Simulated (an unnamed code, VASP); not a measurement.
# K2AlPtC6N6: VASP beside the unnamed code

INCAR

```
SYSTEM = K2AlPtC6N6
PREC     = Accurate       ! precision mode
ENCUT    = 700            ! plane-wave cutoff, eV
EDIFF    = 1E-6           ! SCF threshold, eV
ISMEAR   = 0              ! smearing method
SIGMA    = 0.1            ! smearing width, eV
LREAL    = Auto         
LASPH    = .True.         ! aspherical terms in the spheres
NELM     = 120            ! most SCF steps
ALGO     = Normal         ! electronic algorithm
ISIF     = 2              ! what is computed and relaxed
LWAVE    = .False.        ! write WAVECAR
LCHARG   = .False.        ! write CHGCAR
GGA      = PE             ! functional
NBANDS   = 60             ! bands
GGA_COMPAT= .False.
```

The input KPOINTS:

```
regular mesh
0
Gamma
  4 4 4
  0 0 0
```

POSCAR

```
K2AlPtC6N6
1.0
    0.0000000000      5.0495000000      5.0495000000
    5.0495000000      0.0000000000      5.0495000000
    5.0495000000      5.0495000000      0.0000000000
K Al Pt C N
2 1 1 6 6
Direct
    0.2500000000      0.2500000000      0.2500000000
    0.7500000000      0.7500000000      0.7500000000
    0.5000000000      0.5000000000      0.5000000000
    0.0000000000      0.0000000000      0.0000000000
    0.8101792300      0.1898207700      0.1898207700
    0.1898207700      0.8101792300      0.1898207700
    0.1898207700      0.1898207700      0.8101792300
    0.1898207700      0.8101792300      0.8101792300
    0.8101792300      0.1898207700      0.8101792300
    0.8101792300      0.8101792300      0.1898207700
    0.6943261700      0.3056738300      0.3056738300
    0.3056738300      0.6943261700      0.3056738300
    0.3056738300      0.3056738300      0.6943261700
    0.3056738300      0.6943261700      0.6943261700
    0.6943261700      0.3056738300      0.6943261700
    0.6943261700      0.6943261700      0.3056738300
```

Input for the unnamed code:

```yaml
crystal:
  lattice:
    - [0.0, 5.0495, 5.0495]
    - [5.0495, 0.0, 5.0495]
    - [5.0495, 5.0495, 0.0]
  atoms:
    - { symbol: K, position: [0.25, 0.25, 0.25] }
    - { symbol: K, position: [0.75, 0.75, 0.75] }
    - { symbol: Al, position: [0.5, 0.5, 0.5] }
    - { symbol: Pt, position: [0.0, 0.0, 0.0] }
    - { symbol: C, position: [0.81017923, 0.18982077, 0.18982077] }
    - { symbol: C, position: [0.18982077, 0.81017923, 0.18982077] }
    - { symbol: C, position: [0.18982077, 0.18982077, 0.81017923] }
    - { symbol: C, position: [0.18982077, 0.81017923, 0.81017923] }
    - { symbol: C, position: [0.81017923, 0.18982077, 0.81017923] }
    - { symbol: C, position: [0.81017923, 0.81017923, 0.18982077] }
    - { symbol: "N", position: [0.69432617, 0.30567383, 0.30567383] }
    - { symbol: "N", position: [0.30567383, 0.69432617, 0.30567383] }
    - { symbol: "N", position: [0.30567383, 0.30567383, 0.69432617] }
    - { symbol: "N", position: [0.30567383, 0.69432617, 0.69432617] }
    - { symbol: "N", position: [0.69432617, 0.30567383, 0.69432617] }
    - { symbol: "N", position: [0.69432617, 0.69432617, 0.30567383] }
basis:
  ecutwfc: 420
kpoints:
  mp_grid: { grid: [4, 4, 4] }
hamiltonian:
  xc: pbe
scf:
  occupations: { method: gaussian, width: 0.1 }
  lower_state_search: "off"
output:
  forces: true
  stress: true
  eigenvalues: true
```

Alike in both runs: task single point; functional PBE; k mesh 4 × 4 × 4; occupations gaussian, width 0.1 eV; no spin polarisation.

|  | VASP | unnamed code |
| --- | --- | --- |
| version | VASP 6.6.1 | unnamed code |
| potentials or method | VASP PAW PBE potentials, release 64 (K_sv, Al, Pt_sv_GW, C, N) | scalar-relativistic, plane waves, PAW |
| plane-wave cutoff (eV) | 700 | 420 |
| valence electrons in the cell | 93 | 93 |

The unnamed code gave:

```
gap on the k mesh at the Fermi level (eV) : none
pressure (GPa)                            : 9.9
rms of the force components (eV/Å)        : 1.079
```

Problem. Estimate VASP's values.

Solution. gap on the k mesh at the Fermi level (eV): none; pressure (GPa): 10.1; rms of the force components (eV/Å): 1.212.

Atom by atom the forces differ by 0.179 eV/Å (rms over components). A gap of «none» marks a metal or a gap that the smearing closes. The functional is the same, so the differences come from potentials, cutoffs and numerics.

Neither program's run includes spin-orbit coupling. Noted on VASP's run: the standard files for N, O and F lose accuracy on very short bonds.

Cost of the runs:

- unnamed code: 9.7 s of wall time on 1 thread of an Arm Neoverse V2, started by `dft run input.yaml --threads 1 --pin off --max-ram 2560MiB --backend cpu --events-out ev --progress --plain --runs-dir out`.

Each time is that of a single run on a host shared with other jobs, which can slow it. A run may also have computed things that aren't shown. The unnamed code was a development build.
